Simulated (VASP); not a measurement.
Al2Au, 3 atoms in the cell. It takes space group Fm-3m (No. 225, cubic). Conventional cell: a = 6.000 Å, b = 6.000 Å, c = 6.000 Å, α = 90.00°, β = 90.00°, γ = 90.00°. Within 3.4 Å of Al (site symmetry -43m) lie 4 Au at 2.60 Å and 6 Al at 3.00 Å. Within 3.4 Å of Au (site symmetry m-3m) lie 8 Al at 2.60 Å. 

| Item | Value |
| --- | --- |
| Program | VASP 6.6.1 |
| Task | single point |
| Functional | PBEsol |
| Potentials or basis | VASP PAW PBE potentials, release 64 (Al, Au) |
| Cutoff | 500 eV |
| k mesh | 4 × 4 × 4 |
| Occupations | methfessel-paxton, width 0.1 eV |
| Spin | no spin polarisation |
| Dipole correction | no |
| Further INCAR settings | ALGO = Normal; EDIFF = 1e-06; NBANDS = 16 |

Potentials or basis: VASP PAW PBE potentials, release 64 (Al, Au).

Launch:

```console
$ cat potpaw_PBE.64/Al/POTCAR potpaw_PBE.64/Au/POTCAR > POTCAR
$ mpirun -np 1 vasp_std > vasp.out
```

Hardware: 1 thread of Intel Xeon 8481C, with other jobs on the host.

Question: How long does it take, and how much memory?

Answer: It took 8.5 s on 1 thread of Intel Xeon 8481C, on a shared host, peak memory 0.17 GiB. Counts: scf iterations 12, k points 8.
